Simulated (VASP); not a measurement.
# AgBr (I4/mmm) in VASP: notebook

Runs on AgBr. Level: LDA. Tasks: single point.

Program: VASP 6.6.1. These are calculated values, not measurements. Logs are shortened: lines on timing, memory, paths and dates and some standing lists are left out, and cuts for length are marked.

**1. The cell of the first run**

It takes space group I4/mmm (No. 139, tetragonal). Conventional cell: a = 4.041 Å, b = 4.041 Å, c = 5.772 Å, α = 90.00°, β = 90.00°, γ = 90.00°. Within 3.8 Å of Ag (site symmetry 4/mmm) lie 6 Br at 2.86 to 2.89 Å. Br (site symmetry 4/mmm) has 6 Ag at 2.86 to 2.89 Å within 3.8 Å.

**2. Single point, LDA (equal xx and yy strain of -1 %)**

INCAR reads:

```
SYSTEM = AgBr
PREC = Accurate
ENCUT = 500
EDIFF = 1E-6
ISMEAR = -1
SIGMA = 0.03
LREAL = .FALSE.
LASPH = .TRUE.
NELM = 120
ALGO = Normal
ISIF = 2
LWAVE = .FALSE.
LCHARG = .FALSE.
NBANDS = 16
GGA_COMPAT = .FALSE.
```

KPOINTS reads:

```
Automatic mesh
0
G
  7 7 7
  0 0 0
```

POSCAR reads:

```
AgBr
1.0
    0.0000000000      2.8571895000      2.8860500000
    2.8571895000      0.0000000000      2.8860500000
    2.8571895000      2.8571895000      0.0000000000
Ag Br
1 1
Direct
    0.5000000000      0.5000000000      0.5000000000
    0.0000000000      0.0000000000      0.0000000000
```

Potentials or basis: VASP PAW LDA potentials, release 64 (Ag, Br).

Command:

```sh
$ cat potpaw_LDA.64/Ag/POTCAR potpaw_LDA.64/Br/POTCAR > POTCAR
$ mpirun -np 1 vasp_std > vasp.out
```

OUTCAR:

```text
SYSTEM = AgBr
   PREC = Accurate
   ENCUT = 500
   EDIFF = 1E-6
   ISMEAR = -1
   LREAL = .FALSE.
   LASPH = .TRUE.
   NELM = 120
   ISIF = 2

 ion  position               nearest neighbor table
   1  0.500  0.500  0.500-   2 2.86   2 2.86   2 2.86   2 2.86   2 2.89   2 2.89
   2  0.000  0.000  0.000-   1 2.86   1 2.86   1 2.86   1 2.86   1 2.89   1 2.89

  LATTYP: Found a body centered tetragonal cell.
 ALAT       =     4.0406761412
 C/A-ratio  =     1.4284985479

  Lattice vectors:

 A1 = (  -2.8571895000,   0.0000000000,   2.8860500000)
 A2 = (   2.8571895000,   0.0000000000,   2.8860500000)
 A3 = (   0.0000000000,   2.8571895000,  -2.8860500000)

Analysis of symmetry for initial positions (statically):
=====================================================================
 Subroutine PRICEL returns:
 Original cell was already a primitive cell.

 Routine SETGRP: Setting up the symmetry group for a
 body centered tetragonal supercell.

 Subroutine GETGRP returns: Found 16 space group operations
 (whereof 16 operations were pure point group operations)
 out of a pool of 16 trial point group operations.

The static configuration has the point symmetry D_4h.

Analysis of symmetry for dynamics (positions and initial velocities):
=====================================================================
 Subroutine PRICEL returns:
 Original cell was already a primitive cell.

 Routine SETGRP: Setting up the symmetry group for a
 body centered tetragonal supercell.

 Subroutine GETGRP returns: Found 16 space group operations
 (whereof 16 operations were pure point group operations)
 out of a pool of 16 trial point group operations.

The dynamic configuration has the point symmetry D_4h.

 Subroutine INISYM returns: Found 16 space group operations
 (whereof 16 operations are pure point group operations),
 and found     1 'primitive' translations

----------------------------------------------------------------------------------------

                                     Primitive cell

  volume of cell :      47.1207

  direct lattice vectors                    reciprocal lattice vectors
     0.000000000  2.857189500  2.886050000    -0.174997143  0.174997143  0.173247172
     2.857189500  0.000000000  2.886050000     0.174997143 -0.174997143  0.173247172
     2.857189500  2.857189500  0.000000000     0.174997143  0.174997143 -0.173247172

  length of vectors
     4.061134871  4.061134871  4.040676141     0.302096976  0.302096976  0.302096976

  position of ions in fractional coordinates (direct lattice)
     0.500000000  0.500000000  0.500000000
     0.000000000  0.000000000  0.000000000

  ion indices of the primitive-cell ions
   primitive index   ion index
                 1           1
                 2           2

----------------------------------------------------------------------------------------

 KPOINTS: Automatic mesh

Automatic generation of k-mesh.
 Grid dimensions read from file:
 generate k-points for:    7    7    7

 Generating k-lattice:

  Cartesian coordinates                     Fractional coordinates (reciprocal lattice)
    -0.024999592  0.024999592  0.024749596     0.142857143  0.000000000  0.000000000
     0.024999592 -0.024999592  0.024749596     0.000000000  0.142857143  0.000000000
     0.024999592  0.024999592 -0.024749596    -0.000000000 -0.000000000  0.142857143

  Length of vectors
     0.043156711  0.043156711  0.043156711

  Shift w.r.t. Gamma in fractional coordinates (k-lattice)
     0.000000000  0.000000000  0.000000000

 Subroutine IBZKPT returns following result:
 ===========================================

 Found     40 irreducible k-points:

 Following reciprocal coordinates:
            Coordinates               Weight
  0.000000  0.000000  0.000000      1.000000
  0.142857 -0.000000  0.000000      8.000000
  0.285714 -0.000000  0.000000      8.000000
  0.428571  0.000000  0.000000      8.000000
  0.142857  0.142857  0.000000      2.000000
  0.285714  0.142857  0.000000      8.000000
[... 16 lines left out ...]
  0.428571  0.285714  0.142857      8.000000
 -0.428571  0.285714  0.142857     16.000000
 [... further k-points ...]
   k-points           NKPTS =     40   k-points in BZ     NKDIM =     40   number of bands    NBANDS=     16
   number of dos      NEDOS =    301   number of ions     NIONS =      2
   total plane-waves  NPLWV =  27000
   dimension x,y,z NGX =    30 NGY =   30 NGZ =   30
   dimension x,y,z NGXF=    60 NGYF=   60 NGZF=   60
   ions per type =               1   1
   NGX,Y,Z   is equivalent  to a cutoff of  12.28, 12.28, 12.34 a.u.
   NGXF,Y,Z  is equivalent  to a cutoff of  24.56, 24.56, 24.69 a.u.
 SYSTEM =  AgBr
   PREC   = accura    normal or accurate (medium, high low for compatibility)
   ISTART =      0    job   : 0-new  1-cont  2-samecut
   ICHARG =      2    charge: 1-file 2-atom 10-const
   ISPIN  =      1    spin polarized calculation?
   LNONCOLLINEAR =      F non collinear calculations
   LSORBIT =      F    spin-orbit coupling
   LASPH  =      T    aspherical Exc in radial PAW
   ENCUT  =  500.0 eV  36.75 Ry    6.06 a.u.   7.40  7.40  7.37*2*pi/ulx,y,z
   NELM   =    120;   NELMIN=  2; NELMDL= -5     # of ELM steps
   EDIFF  = 0.1E-05   stopping-criterion for ELM
   LREAL  =      F    real-space projection
   EDIFFG = 0.1E-04   stopping-criterion for IOM
   NSW    =      0    number of steps for IOM
   IBRION =     -1    ionic relax: 0-MD 1-quasi-New 2-CG
   NFREE  =      0    steps in history (QN), initial steepest desc. (CG)
   ISIF   =      2    stress and relaxation
   ISYM   =      2    0-nonsym 1-usesym 2-fastsym
   POTIM  = 0.5000    time-step for ionic-motion
   TEBEG  =    0.0;   TEEND  =   0.0 temperature during run
   PSTRESS=    0.0 pullay stress
   NELECT =      18.0000    total number of electrons
   NUPDOWN=      -1.0000    fix difference up-down
   EMIN   =  10.00;   EMAX   =-10.00  energy-range for DOS
   EFERMI =   0.00;   METHOD = LEGACY
   ISMEAR =    -1;   SIGMA  =   0.03  broadening in eV -4-tet -1-fermi 0-gaus
   EFERMI_NEDOS =   21; number of points for ismear=-14 and -15
   IALGO  =     38    algorithm
   IMIX   =      4    mixing-type and parameters
     AMIX     =   0.40;   BMIX     =  1.00
     AMIX_MAG =   1.60;   BMIX_MAG =  1.00
  volume/ion in A,a.u.               =      23.56       158.99
  Fermi-wavevector in a.u.,A,eV,Ry     =   1.187850  2.244711 19.197660  1.410988
  Thomas-Fermi vector in A             =   2.323993
   LORBIT       =      0    0 simple, 1 ext, 2 COOP (PROOUT), +10 PAW based schemes
   GGA     = CA    functional components
   LHFCALC =     F    Hartree Fock is set to
   AEXX    =    0.0000 exact exchange contribution
   IVDW    =     0    specifies the selected vdW correction
   LEPSILON=     F    determine dielectric tensor
   LRPA    =     F    only Hartree local field effects (RPA)
 non-spin polarized calculation
  energy-cutoff  :      500.00
  volume of cell :       47.12
 maximum number of plane-waves:      1243
 NGX is ok and might be reduce to    30
   NGX = 15   NGY = 15   NGZ = 15

 number of electron      18.0000002 magnetization

 Free energy of the ion-electron system (eV)
  ---------------------------------------------------
  ext. energy  EPLUGINS =         0.00000000
  ---------------------------------------------------
  free energy    TOTEN  =        -6.36439266 eV

  energy without entropy =       -6.36438619  energy(sigma->0) =       -6.36438942

 E-fermi :   3.7625     XC(G=0): -10.2910

 val. band max:        3.4922623622   @ k =   0.4286   0.0000   0.0000
 cond. band min:       3.9475982727   @ k =   0.0000   0.0000   0.0000
 fundamental gap:      0.4553359105
 Fermi energy:         3.7625268565

 k-point     1 :       0.0000    0.0000    0.0000
  band No.  band energies     occupation
      1     -11.5818      2.00000
      2       0.6397      2.00000
      3       0.6516      2.00000
      4       0.6586      2.00000
      5       0.6643      2.00000
      6       0.6643      2.00000
[... 8 lines left out ...]
     15      14.9156      0.00000
     16      15.1518      0.00000

 k-point     2 :       0.1429   -0.0000    0.0000
  band No.  band energies     occupation
      1     -11.5013      2.00000
      2       0.1736      2.00000
      3       0.1786      2.00000
      4       0.2049      2.00000
      5       0.7080      2.00000
      6       0.7192      2.00000
[... 8 lines left out ...]
     15      14.3634      0.00000
     16      14.5869      0.00000

 k-point     3 :       0.2857   -0.0000    0.0000
  band No.  band energies     occupation
      1     -11.3098      2.00000
      2      -0.9931      2.00000
      3      -0.3807      2.00000
      4      -0.3512      2.00000
      5       0.8445      2.00000
      6       0.8490      2.00000
[... 8 lines left out ...]
     15      15.0694      0.00000
     16      15.0909      0.00000

 k-point     4 :       0.4286    0.0000    0.0000
  band No.  band energies     occupation
      1     -11.1442      2.00000
      2      -1.7496      2.00000
      3      -0.6893      2.00000
      4      -0.6567      2.00000
      5       0.9574      2.00000
      6       0.9590      2.00000
[... 8 lines left out ...]
     15      16.3187      0.00000
     16      16.3824      0.00000

 k-point     5 :       0.1429    0.1429    0.0000
  band No.  band energies     occupation
      1     -11.4808      2.00000
      2      -0.3104      2.00000
      3       0.5327      2.00000
      4       0.5327      2.00000
      5       0.5862      2.00000
      6       0.6812      2.00000
[... 8 lines left out ...]
     15      16.4495      0.00000
     16      16.5691      0.00000

 k-point     6 :       0.2857    0.1429    0.0000
  band No.  band energies     occupation
      1     -11.3360      2.00000
      2      -0.8868      2.00000
      3      -0.0403      2.00000
      4       0.0335      2.00000
      5       0.6906      2.00000
      6       0.8582      2.00000
[... 8 lines left out ...]
     15      16.2300      0.00000
     16      16.2718      0.00000

 k-point     7 :       0.4286    0.1429    0.0000
  band No.  band energies     occupation
      1     -11.1661      2.00000
      2      -1.4254      2.00000
      3      -0.5976      2.00000
      4      -0.4578      2.00000
      5       0.8426      2.00000
      6       0.9770      2.00000
[... 8 lines left out ...]
     15      16.5916      0.00000
     16      16.9673      0.00000

 k-point     8 :      -0.4286    0.1429    0.0000
  band No.  band energies     occupation
      1     -11.1056      2.00000
      2      -1.6579      2.00000
      3      -0.6853      2.00000
      4      -0.6396      2.00000
      5       0.9529      2.00000
      6       0.9711      2.00000
[... 8 lines left out ...]
     15      16.1474      0.00000
     16      16.7497      0.00000

 k-point     9 :      -0.2857    0.1429    0.0000
  band No.  band energies     occupation
      1     -11.2076      2.00000
      2      -1.3523      2.00000
      3      -0.6221      2.00000
      4      -0.2763      2.00000
      5       0.8670      2.00000
      6       0.9292      2.00000
[... 8 lines left out ...]
     15      15.8996      0.00000
     16      17.0721      0.00000
[... 172 lines left out ...]
 k-point    19 :       0.4286   -0.0000    0.1429
  band No.  band energies     occupation
      1     -11.1614      2.00000
      2      -1.4593      2.00000
      3      -0.6066      2.00000
      4      -0.4394      2.00000
      5       0.8440      2.00000
      6       0.9782      2.00000
[... 8 lines left out ...]
     15      16.6595      0.00000
     16      17.0179      0.00000

 k-point    20 :      -0.4286    0.0000    0.1429
  band No.  band energies     occupation
      1     -11.1060      2.00000
      2      -1.6438      2.00000
      3      -0.6718      2.00000
      4      -0.6460      2.00000
      5       0.9501      2.00000
      6       0.9702      2.00000
[... 8 lines left out ...]
     15      16.1687      0.00000
     16      16.7500      0.00000

 k-point    21 :      -0.2857    0.0000    0.1429
  band No.  band energies     occupation
      1     -11.2118      2.00000
      2      -1.3103      2.00000
      3      -0.5884      2.00000
      4      -0.2919      2.00000
      5       0.8599      2.00000
      6       0.9275      2.00000
[... 8 lines left out ...]
     15      15.9978      0.00000
     16      17.0255      0.00000

 k-point    22 :      -0.1429    0.0000    0.1429
  band No.  band energies     occupation
      1     -11.3881      2.00000
      2      -0.6059      2.00000
      3      -0.2692      2.00000
      4       0.2128      2.00000
      5       0.7448      2.00000
      6       0.8290      2.00000
[... 8 lines left out ...]
     15      15.6729      0.00000
     16      15.8866      0.00000

 k-point    23 :       0.4286    0.2857    0.1429
  band No.  band energies     occupation
      1     -11.2085      2.00000
      2      -1.1749      2.00000
      3      -0.4097      2.00000
      4      -0.0381      2.00000
      5       0.8031      2.00000
      6       0.9394      2.00000
[... 8 lines left out ...]
     15      17.4425      0.00000
     16      17.8462      0.00000

 k-point    24 :      -0.4286    0.2857    0.1429
  band No.  band energies     occupation
      1     -11.0988      2.00000
      2      -1.2830      2.00000
      3      -0.6154      2.00000
      4      -0.4486      2.00000
      5       0.8984      2.00000
      6       0.9906      2.00000
[... 8 lines left out ...]
     15      16.4083      0.00000
     16      17.8586      0.00000

 [... further k-points ...]

------------------------ aborting loop because EDIFF is reached ----------------------------------------

  FORCE on cell =-STRESS in cart. coord.  units (eV):
  Direction    XX          YY          ZZ          XY          YZ          ZX
  --------------------------------------------------------------------------------------
  -------------------------------------------------------------------------------------
  Total       -1.1506006     -1.1506006     -1.2104767      0.0000000     -0.0000000      0.0000000
  in kB      -39.1221972    -39.1221972    -41.1580775      0.0000000     -0.0000000      0.0000000
  external PRESSURE =     -39.8008240 kB  Pullay stress =       0.0000000 kB

 VOLUME and BASIS-vectors are now :
 -----------------------------------------------------------------------------
  energy-cutoff  :      500.00
  volume of cell :       47.12
      direct lattice vectors                 reciprocal lattice vectors
     0.000000000  2.857189500  2.886050000    -0.174997143  0.174997143  0.173247172
     2.857189500  0.000000000  2.886050000     0.174997143 -0.174997143  0.173247172
     2.857189500  2.857189500  0.000000000     0.174997143  0.174997143 -0.173247172

 POSITION                                       TOTAL-FORCE (eV/Angst)
 -----------------------------------------------------------------------------------
      2.85719      2.85719      2.88605         0.000000      0.000000     -0.000000
      0.00000      0.00000      0.00000        -0.000000     -0.000000      0.000000
 -----------------------------------------------------------------------------------
    total drift:                                0.000000      0.000000      0.000000

  FREE ENERGIE OF THE ION-ELECTRON SYSTEM (eV)
  ---------------------------------------------------
  free  energy   TOTEN  =        -6.3643926639 eV

  energy  without entropy=       -6.3643861861  energy(sigma->0) =       -6.36438942
```

Run time: 58 s. Hardware: 1 thread of Intel Xeon 8259CL, shared host; peak memory 0.16 GiB.

Results:

| Property | Result |
| --- | --- |
| Free energy | -6.3644 eV |
| Pressure | -4.0 GPa |
| Band gap on the k mesh | 0.46 eV (least direct gap 2.33 eV) |

Stress tensor (GPa, compression positive):
```
-3.91  0.00  0.00
 0.00 -3.91  0.00
 0.00  0.00 -4.12
```

Levels at points of the mesh, in eV from the valence-band top:
```csv
k point,band 5,band 6,band 7,band 8,band 9,band 10,band 11,band 12,band 13,band 14
"(0.00, 0.00, 0.00)",-2.83,-2.83,-1.91,-1.91,-1.87,0.46,9.86,9.89,9.89,10.92
```

Caveat: the cell differs from its parent crystal (equal xx and yy strain of -1 %); the cell stands under tension; an odd mesh through Γ misses points on the zone boundary, where band edges can lie.

**3. Single point, LDA (zz strain of -1 %)**

INCAR reads:

```
PREC = Accurate
ENCUT = 500
EDIFF = 1E-6
ISMEAR = -1
SIGMA = 0.03
LREAL = F
LASPH = T
NELM = 120
ALGO = Normal
ISIF = 2
LWAVE = F
LCHARG = F
GGA = CA
NBANDS = 16
GGA_COMPAT = F
```

KPOINTS reads:

```
Automatic mesh
0
Gamma
  7 7 7
```

POSCAR reads:

```
AgBr
1.0
    0.0000000000      2.8860500000      2.8571895000
    2.8860500000      0.0000000000      2.8571895000
    2.8860500000      2.8860500000      0.0000000000
Ag Br
1 1
Direct
    0.5000000000      0.5000000000      0.5000000000
    0.0000000000      0.0000000000      0.0000000000
```

Potentials or basis: VASP PAW LDA potentials, release 64 (Ag, Br).

Command:

```sh
$ cat potpaw_LDA.64/Ag/POTCAR potpaw_LDA.64/Br/POTCAR > POTCAR
$ mpirun -np 1 vasp_std > vasp.out
```

Wall time 60 s (1 thread of Intel Xeon 8259CL, shared host); peak memory 0.16 GiB.

The run converged. Its results:

```yaml
Free_energy: -6.3520 eV
Pressure: -4.4 GPa
Band_gap_on_the_k_mesh: 0.46 eV (least direct gap 2.30 eV)
```

Stress tensor (GPa, compression positive):
```
-4.44  0.00  0.00
 0.00 -4.44  0.00
 0.00  0.00 -4.26
```

Levels at points of the mesh, in eV from the valence-band top:
```csv
k point,band 7,band 8,band 9,band 10,band 11,band 12
"(0.00, 0.00, 0.00)",-1.89,-1.85,-1.85,0.46,9.87,9.87
```

Caveat: the cell differs from its parent crystal (zz strain of -1 %); the cell stands under tension; an odd mesh through Γ misses points on the zone boundary, where band edges can lie.

(Part 1 of 2 ends here.)
